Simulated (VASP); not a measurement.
A run of VASP 6.6.1:

File POSCAR:

```
MnO
1.0
    3.3490704591      0.0000000000      0.0000000000
   -1.6745352295      2.9003800966      0.0000000000
    0.0000000000      0.0000000000      5.3493546156
Mn O
2 2
Direct
    0.6666666667      0.3333333333      0.5109600000
    0.3333333333      0.6666666667      0.0109600000
    0.6666666667      0.3333333333      0.8754700000
    0.3333333333      0.6666666667      0.3754700000
```

File INCAR.step1:

```
SYSTEM = MnO
PREC = Accurate ; ENCUT = 660
ISMEAR = -1 ; SIGMA = 0.05
LREAL = .False. ; LASPH = .True.
NELM = 200 ; ISPIN = 2
MAGMOM = 4 4 0 0 ; LMAXMIX = 4
NBANDS = 31 ; GGA = PE
ALGO = Normal ; EDIFF = 1E-5
LWAVE = .True. ; LCHARG = .False.
GGA_COMPAT = .False.
```

File INCAR.step2:

```
SYSTEM = MnO
PREC = Accurate ; ENCUT = 660
EDIFF = 1E-6 ; ISMEAR = -1
SIGMA = 0.05 ; LREAL = .False.
LASPH = .True. ; NELM = 200
ALGO = Normal ; ISIF = 2
LWAVE = .False. ; LCHARG = .False.
ISPIN = 2 ; MAGMOM = 4 4 0 0
LORBIT = 11 ; LMAXMIX = 4
METAGGA = R2SCAN ; LMIXTAU = .True.
NBANDS = 31 ; ISTART = 1
GGA_COMPAT = .False.
```

Contents of KPOINTS:

```
regular mesh
0
Gamma
  9 9 5
  0 0 0
```

Potentials or basis: VASP PAW PBE potentials, release 64 (Mn_pv, O).

The run is started by

```sh
$ cat potpaw_PBE.64/Mn_pv/POTCAR potpaw_PBE.64/O/POTCAR > POTCAR
$ cp INCAR.step1 INCAR
$ mpirun -np 1 vasp_std > vasp.out
$ cp INCAR.step2 INCAR
$ mpirun -np 1 vasp_std > vasp.out
```

Hardware: 1 thread of Oxide Virtual Turin-like Processor, on a shared host.

Problem. How long does it take, and how much memory?

Solution. It took 11 min on 1 thread of Oxide Virtual Turin-like Processor, with other jobs on the host, peak memory 0.27 GiB. Counts: k points 36.
